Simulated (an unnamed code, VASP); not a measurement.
Re: VASP beside the unnamed code

```xyz
2
Lattice="2.7392 0.0000 0.0000 -1.3696 2.3722 0.0000 0.0000 0.0000 4.4119" Properties=species:S:1:pos:R:3 pbc="T T T"
Re    0.0000    1.5815    1.1030
Re    1.3696    0.7907    3.3089
```

Alike in both runs: task single point; functional LDA; k mesh 13 × 13 × 7; occupations methfessel-paxton of order 1, width 0.1 eV; no spin polarisation.

|  | VASP | unnamed code |
| --- | --- | --- |
| version | VASP 6.6.1 | unnamed code |
| potentials or method | VASP PAW LDA potentials, release 64 (Re), cutoff 600 eV | plane waves (420 eV) with PAW, scalar-relativistic |
| valence electrons in the cell | 14 | 30 |

VASP gave:

| Property | Result |
| --- | --- |
| pressure (GPa) | 1.4 |
| traceless stress, the component that is largest in VASP (GPa) | -0.20 |

Q: What did the unnamed code give for the same quantities?

A: Pressure (GPa): -0.3; traceless stress, the component that is largest in VASP (GPa): -0.13.

LDA's correlation is that of Perdew and Zunger in VASP and of Perdew and Wang (1992) in the unnamed code. VASP's potentials hold 14 valence electrons a cell and the unnamed code's 30, so a difference there can come from the potentials and not from the codes.

Neither program's run includes spin-orbit coupling.

Cost of the runs:

|  | VASP | unnamed code |
| --- | --- | --- |
| wall time | not given | 0.66 s |
| run on | 1 core | 2 threads |
| processor | Intel Xeon 6975P-C (Granite Rapids) | Intel Xeon 6975P-C (Granite Rapids) |
| launch command | `mpirun -np 1 vasp_std > vasp.out` | `dft run input.yaml --threads 2 --pin off --max-ram 5120MiB --backend cpu --events-out ev --progress --plain --runs-dir out` |

Each time is that of a single run on a host shared with other jobs, which can slow it. A time includes anything else that the run computed. The unnamed code was a development build. These times show the scale of the cost.
